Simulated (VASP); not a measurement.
# Y2Si3O (C2/m) in VASP: a series of runs

Runs on Y2Si3O. Level: PBE. Tasks: relaxation of cell and atoms, single point.

Everything below comes from runs of VASP 6.6.1. Logs are shortened: lines on timing, memory, paths and dates and some standing lists are left out, and cuts for length are marked.

## 1. The cell of the first run

The structure is monoclinic, space group C2/m (No. 12). Conventional cell: a = 8.702 Å, b = 3.463 Å, c = 7.636 Å, α = 90.00°, β = 95.08°, γ = 90.00°. Y (site symmetry m) has 2 O at 2.38 Å and 6 Si at 2.88 to 3.14 Å and 1 Y at 3.26 Å within 3.3 Å. Si (site symmetry m) has 5 Si at 2.45 to 2.71 Å and 4 Y at 2.88 to 3.14 Å within 3.2 Å. Within 3.5 Å of Si (site symmetry 2/m) lie 8 Si at 2.57 to 3.46 Å and 4 Y at 2.91 Å. O (site symmetry 2/m) has 4 Y at 2.38 Å within 3.1 Å.

## 2. Relaxation of cell and atoms, PBE

INCAR reads:

```
SYSTEM = Y2Si3O
PREC = Accurate
ENCUT = 600
EDIFF = 1E-7
ISMEAR = 0
SIGMA = 0.1
LREAL = .FALSE.
LASPH = .TRUE.
NELM = 60
ALGO = Normal
ISIF = 3
LWAVE = .FALSE.
LCHARG = .FALSE.
GGA = PE
IBRION = 2
NSW = 90
EDIFFG = -0.04
```

KPOINTS reads:

```
Automatic mesh
0
G
  6 6 2
  0 0 0
```

POSCAR reads:

```
Y2Si3O
1.0
    4.3509729176     -1.7315648023      0.0000000000
    4.3509729176      1.7315648023      0.0000000000
   -0.6757163128      0.0000000000      7.6063278652
Y Si O
2 3 1
Direct
    0.4385478509      0.4385478509      0.7922518908
    0.5614521491      0.5614521491      0.2077481092
    0.2918528648      0.2918528648      0.4012916004
    0.7081471352      0.7081471352      0.5987083996
    0.0000000000      0.0000000000      0.5000000000
    0.0000000000      0.0000000000      0.0000000000
```

Potentials or basis: VASP PAW PBE potentials, release 64 (Y_sv, Si, O).

Launch:

```
$ cat potpaw_PBE.64/Y_sv/POTCAR potpaw_PBE.64/Si/POTCAR potpaw_PBE.64/O/POTCAR > POTCAR
$ mpirun -np 1 vasp_std > vasp.out
```

OUTCAR:

```text
SYSTEM = Y2Si3O
   PREC = Accurate
   ENCUT = 600
   EDIFF = 1E-7
   ISMEAR = 0
   LREAL = .FALSE.
   LASPH = .TRUE.
   NELM = 60
   ISIF = 3
   GGA = PE
   IBRION = 2
   NSW = 90
   EDIFFG = -0.04

 ion  position               nearest neighbor table
   1  0.439  0.439  0.792-   6 2.38   6 2.38   4 2.88   5 2.91   5 2.91   4 2.95   4 2.95   3 3.14
                             2 3.26
   2  0.561  0.561  0.208-   6 2.38   6 2.38   3 2.88   5 2.91   5 2.91   3 2.95   3 2.95   4 3.14
                             1 3.26
   3  0.292  0.292  0.401-   4 2.45   4 2.45   5 2.57   5 2.57   5 2.71   2 2.88   2 2.95   2 2.95
                             1 3.14
   4  0.708  0.708  0.599-   3 2.45   3 2.45   5 2.57   5 2.57   5 2.71   1 2.88   1 2.95   1 2.95
                             2 3.14
   5  0.000  0.000  0.500-   4 2.57   4 2.57   3 2.57   3 2.57   3 2.71   4 2.71   1 2.91   2 2.91
                             1 2.91   2 2.91
   6  0.000  0.000  0.000-   2 2.38   2 2.38   1 2.38   1 2.38

  LATTYP: Found a base centered monoclinic cell.
 ALAT       =     8.7019458352
 B/A-ratio  =     0.3979718640
 C/A-ratio  =     0.8775373943
 COS(beta)  =    -0.0884875959

  Lattice vectors:

 A1 = (   4.3509729176,  -1.7315648023,   0.0000000000)
 A2 = (   4.3509729176,   1.7315648023,   0.0000000000)
 A3 = (  -0.6757163128,   0.0000000000,   7.6063278652)

Analysis of symmetry for initial positions (statically):
=====================================================================
 Subroutine PRICEL returns:
 Original cell was already a primitive cell.

 Routine SETGRP: Setting up the symmetry group for a
 base centered monoclinic supercell.

 Subroutine GETGRP returns: Found  4 space group operations
 (whereof  4 operations were pure point group operations)
 out of a pool of  4 trial point group operations.

The static configuration has the point symmetry C_2h.

Analysis of symmetry for dynamics (positions and initial velocities):
=====================================================================
 Subroutine PRICEL returns:
 Original cell was already a primitive cell.

 Routine SETGRP: Setting up the symmetry group for a
 base centered monoclinic supercell.

 Subroutine GETGRP returns: Found  4 space group operations
 (whereof  4 operations were pure point group operations)
 out of a pool of  4 trial point group operations.

The dynamic configuration has the point symmetry C_2h.

 Subroutine INISYM returns: Found  4 space group operations
 (whereof  4 operations are pure point group operations),
 and found     1 'primitive' translations

----------------------------------------------------------------------------------------

                                     Primitive cell

  volume of cell :     114.6120

  direct lattice vectors                    reciprocal lattice vectors
     4.350972918 -1.731564802  0.000000000     0.114916827 -0.288756158  0.010208760
     4.350972918  1.731564802  0.000000000     0.114916827  0.288756158  0.010208760
    -0.675716313  0.000000000  7.606327865     0.000000000  0.000000000  0.131469484

  length of vectors
     4.682871127  4.682871127  7.636282874     0.310950502  0.310950502  0.131469484

  position of ions in fractional coordinates (direct lattice)
     0.438547851  0.438547851  0.792251891
     0.561452149  0.561452149  0.207748109
     0.291852865  0.291852865  0.401291600
     0.708147135  0.708147135  0.598708400
     0.000000000  0.000000000  0.500000000
     0.000000000  0.000000000  0.000000000

  ion indices of the primitive-cell ions
   primitive index   ion index
                 1           1
                 2           2
                 3           3
                 4           4
                 5           5
                 6           6

----------------------------------------------------------------------------------------

 KPOINTS: Automatic mesh

Automatic generation of k-mesh.
 Grid dimensions read from file:
 generate k-points for:    6    6    2

 Generating k-lattice:

  Cartesian coordinates                     Fractional coordinates (reciprocal lattice)
     0.019152804 -0.048126026  0.001701460     0.166666667  0.000000000 -0.000000000
     0.019152804  0.048126026  0.001701460     0.000000000  0.166666667 -0.000000000
     0.000000000  0.000000000  0.065734742     0.000000000  0.000000000  0.500000000

  Length of vectors
     0.051825084  0.051825084  0.065734742

  Shift w.r.t. Gamma in fractional coordinates (k-lattice)
     0.000000000  0.000000000  0.000000000

 Subroutine IBZKPT returns following result:
 ===========================================

 Found     26 irreducible k-points:

 Following reciprocal coordinates:
            Coordinates               Weight
  0.000000  0.000000  0.000000      1.000000
  0.166667  0.000000 -0.000000      4.000000
  0.333333 -0.000000  0.000000      4.000000
  0.500000  0.000000  0.000000      2.000000
  0.166667  0.166667 -0.000000      2.000000
  0.333333  0.166667  0.000000      4.000000
[... 16 lines left out ...]
  0.333333  0.333333  0.500000      2.000000
  0.500000  0.333333  0.500000      4.000000
 [... further k-points ...]
   k-points           NKPTS =     26   k-points in BZ     NKDIM =     26   number of bands    NBANDS=     24
   number of dos      NEDOS =    301   number of ions     NIONS =      6
   total plane-waves  NPLWV = 102400
   dimension x,y,z NGX =    40 NGY =   40 NGZ =   64
   dimension x,y,z NGXF=    80 NGYF=   80 NGZF=  128
   ions per type =               2   3   1
   NGX,Y,Z   is equivalent  to a cutoff of  14.20, 14.20, 13.93 a.u.
   NGXF,Y,Z  is equivalent  to a cutoff of  28.40, 28.40, 27.87 a.u.
 SYSTEM =  Y2Si3O
   PREC   = accura    normal or accurate (medium, high low for compatibility)
   ISTART =      0    job   : 0-new  1-cont  2-samecut
   ICHARG =      2    charge: 1-file 2-atom 10-const
   ISPIN  =      1    spin polarized calculation?
   LNONCOLLINEAR =      F non collinear calculations
   LSORBIT =      F    spin-orbit coupling
   LASPH  =      T    aspherical Exc in radial PAW
   ENCUT  =  600.0 eV  44.10 Ry    6.64 a.u.   9.35  9.35 15.25*2*pi/ulx,y,z
   NELM   =     60;   NELMIN=  2; NELMDL= -5     # of ELM steps
   EDIFF  = 0.1E-06   stopping-criterion for ELM
   LREAL  =      F    real-space projection
   EDIFFG = -.4E-01   stopping-criterion for IOM
   NSW    =     90    number of steps for IOM
   IBRION =      2    ionic relax: 0-MD 1-quasi-New 2-CG
   NFREE  =      1    steps in history (QN), initial steepest desc. (CG)
   ISIF   =      3    stress and relaxation
   ISYM   =      2    0-nonsym 1-usesym 2-fastsym
   POTIM  = 0.5000    time-step for ionic-motion
   TEBEG  =    0.0;   TEEND  =   0.0 temperature during run
   PSTRESS=    0.0 pullay stress
   NELECT =      40.0000    total number of electrons
   NUPDOWN=      -1.0000    fix difference up-down
   EMIN   =  10.00;   EMAX   =-10.00  energy-range for DOS
   EFERMI =   0.00;   METHOD = LEGACY
   ISMEAR =     0;   SIGMA  =   0.10  broadening in eV -4-tet -1-fermi 0-gaus
   EFERMI_NEDOS =   21; number of points for ismear=-14 and -15
   IALGO  =     38    algorithm
   IMIX   =      4    mixing-type and parameters
     AMIX     =   0.40;   BMIX     =  1.00
     AMIX_MAG =   1.60;   BMIX_MAG =  1.00
  volume/ion in A,a.u.               =      19.10       128.91
  Fermi-wavevector in a.u.,A,eV,Ry     =   1.152616  2.178129 18.075672  1.328524
  Thomas-Fermi vector in A             =   2.289266
   LORBIT       =      0    0 simple, 1 ext, 2 COOP (PROOUT), +10 PAW based schemes
   GGA     = PE    functional components
   LHFCALC =     F    Hartree Fock is set to
   AEXX    =    0.0000 exact exchange contribution
   IVDW    =     0    specifies the selected vdW correction
   LEPSILON=     F    determine dielectric tensor
   LRPA    =     F    only Hartree local field effects (RPA)
 conjugate gradient relaxation of ions
 non-spin polarized calculation
 Gauss-broadening in eV      SIGMA  =   0.10
  energy-cutoff  :      600.00
  volume of cell :      114.61
 maximum number of plane-waves:      3854
 NGX is ok and might be reduce to    40

--------------------------------------- Ionic step        1  -------------------------------------------

 number of electron      40.0000003 magnetization

 Free energy of the ion-electron system (eV)
  ---------------------------------------------------
  ext. energy  EPLUGINS =         0.00000000
  ---------------------------------------------------
  free energy    TOTEN  =       -40.61726481 eV

  energy without entropy =      -40.60401208  energy(sigma->0) =      -40.61063844

 E-fermi :   6.0003     XC(G=0): -10.0048

 val. band max:        5.9901941060   @ k =   0.3333  -0.0000   0.0000
 cond. band min:       6.0158404714   @ k =   0.5000   0.3333   0.0000
 fundamental gap:      0.0256463654
 Fermi energy:         6.0003208723

 k-point     1 :       0.0000    0.0000    0.0000
  band No.  band energies     occupation
      1     -36.9509      2.00000
      2     -36.9112      2.00000
      3     -17.5152      2.00000
      4     -17.0505      2.00000
      5     -17.0101      2.00000
      6     -16.8878      2.00000
[... 637 lines left out ...]
     23       7.8597      0.00000
     24       8.0141      0.00000

 [... further k-points ...]

------------------------ aborting loop because EDIFF is reached ----------------------------------------

  FORCE on cell =-STRESS in cart. coord.  units (eV):
  Direction    XX          YY          ZZ          XY          YZ          ZX
  --------------------------------------------------------------------------------------
  -------------------------------------------------------------------------------------
  Total        2.3767435      0.0744611      0.3577231      0.0000000      0.0000000     -0.0046523
  in kB       33.2248274      1.0409020      5.0006610      0.0000000      0.0000000     -0.0650349
  external PRESSURE =      13.0887968 kB  Pullay stress =       0.0000000 kB
[... 185 lines left out ...]
  energy  without entropy=      -40.6373549595  energy(sigma->0) =      -40.64608766

--------------------------------------- Ionic step        6  -------------------------------------------

 number of electron      40.0000000 magnetization

 Free energy of the ion-electron system (eV)
  ---------------------------------------------------
  ext. energy  EPLUGINS =         0.00000000
  ---------------------------------------------------
  free energy    TOTEN  =       -40.65802404 eV

  energy without entropy =      -40.64157913  energy(sigma->0) =      -40.64980158

 E-fermi :   5.7208     XC(G=0):  -9.8645

 val. band max:        5.7071354682   @ k =  -0.3333   0.1667  -0.0000
 cond. band min:       5.7542249182   @ k =   0.0000   0.0000   0.5000
 fundamental gap:      0.0470894500
 Fermi energy:         5.7207529029

 k-point     1 :       0.0000    0.0000    0.0000
  band No.  band energies     occupation
      1     -37.2145      2.00000
      2     -37.1771      2.00000
      3     -17.7609      2.00000
      4     -17.3190      2.00000
      5     -17.2806      2.00000
      6     -17.1461      2.00000
[... 637 lines left out ...]
     23       7.6220      0.00000
     24       7.6954      0.00000

 [... further k-points ...]

------------------------ aborting loop because EDIFF is reached ----------------------------------------

  FORCE on cell =-STRESS in cart. coord.  units (eV):
  Direction    XX          YY          ZZ          XY          YZ          ZX
  --------------------------------------------------------------------------------------
  -------------------------------------------------------------------------------------
  Total        0.2379924      0.0065697      0.0779998      0.0000000      0.0000000     -0.0530868
  in kB        3.2359377      0.0893264      1.0605485      0.0000000      0.0000000     -0.7218114
  external PRESSURE =       1.4619376 kB  Pullay stress =       0.0000000 kB
[... 21 lines left out ...]
  FREE ENERGIE OF THE ION-ELECTRON SYSTEM (eV)
  ---------------------------------------------------
  free  energy   TOTEN  =       -40.6580240360 eV

  energy  without entropy=      -40.6415791296  energy(sigma->0) =      -40.64980158

 reached required accuracy - stopping structural energy minimisation
```

Wall time 5.8 min (1 thread of Intel Xeon 6975P-C (Granite Rapids), shared host); peak memory 0.37 GiB.

Results:

```
Free energy                           : -40.6580 eV
Relaxed volume                        : 19.64 Å³/atom
Relaxed cell                          : a = 4.845 Å, b = 4.845 Å, c = 7.599 Å, α = 95.23°, β = 95.23°, γ = 41.60°
Space group after relaxing (to 0.1 Å) : C2/m (No. 12)
Energy gained by relaxing             : 6.8 meV/atom
Ionic steps                           : 6
Pressure after relaxing               : 0.1 GPa
Largest force after relaxing          : 0.033 eV/Å
Band gap on the k mesh                : zero (bands 20 and 21 overlap by 1.64 eV)
```

Forces in eV/Å, atoms in the order of the input:
```
Y    0.032  0.000 -0.004
Y   -0.032  0.000  0.004
Si   0.023  0.000 -0.001
Si  -0.023  0.000  0.001
Si   0.000  0.000  0.000
O    0.000  0.000  0.000
```

Stress tensor (GPa, compression positive):
```
 0.32  0.00 -0.07
 0.00  0.01  0.00
-0.07  0.00  0.11
```

Step by step:
| step | energy change (eV) | largest force (eV/Å) | pressure (GPa) | volume (Å³) |
| --- | --- | --- | --- | --- |
| 1 | 0.0000 | 0.0571 | 1.31 | 114.61 |
| 2 | -0.0275 | 0.1258 | -0.33 | 117.21 |
| 3 | -0.0287 | 0.1484 | -0.77 | 117.97 |
| 4 | -0.0375 | 0.0852 | 0.30 | 117.24 |
| 5 | -0.0376 | 0.0812 | 0.44 | 117.15 |
| 6 | -0.0408 | 0.0327 | 0.15 | 117.83 |

Final structure:
```
Y Si O
1.0
     4.52883   -1.72024   -0.01128
     4.52883    1.72024   -0.01128
    -0.72262    0.00000    7.56437
Y Si O
2 3 1
Direct
  0.43911 0.43911 0.78985
  0.56089 0.56089 0.21015
  0.29245 0.29245 0.40193
  0.70755 0.70755 0.59807
  0.00000 0.00000 0.50000
  0.00000 0.00000 0.00000
```

Levels at points of the mesh, in eV from the Fermi level:
```tsv
k point	band 16	band 17	band 18	band 19	band 20	band 21	band 22	band 23	band 24
(0.00, 0.00, 0.00)	-3.85	-3.27	-1.13	-1.05	-0.79	-0.25	1.02	1.37	1.90
(0.50, 0.00, 0.00)	-4.06	-3.40	-3.10	-1.57	-1.11	0.56	1.09	1.18	1.26
(0.50, 0.50, 0.00)	-3.31	-1.95	-1.06	-1.03	0.80	1.23	1.63	1.80	2.58
(0.00, 0.00, 0.50)	-3.95	-2.66	-1.02	-0.96	-0.39	-0.08	0.03	0.45	2.24
(0.50, 0.00, 0.50)	-3.96	-3.54	-2.79	-2.02	-0.92	0.15	1.22	1.35	2.29
(0.50, 0.50, 0.50)	-3.90	-2.10	-1.64	-0.05	0.54	1.13	1.36	1.52	2.41
```

Caveat: the k points lie up to 0.42 Å⁻¹ apart in the final cell, too coarse for converged energies and pressures of a metal.

[end of part 1 of 2]

The gap in the log of VASP goes by the Fermi energy; the results here count the filled bands.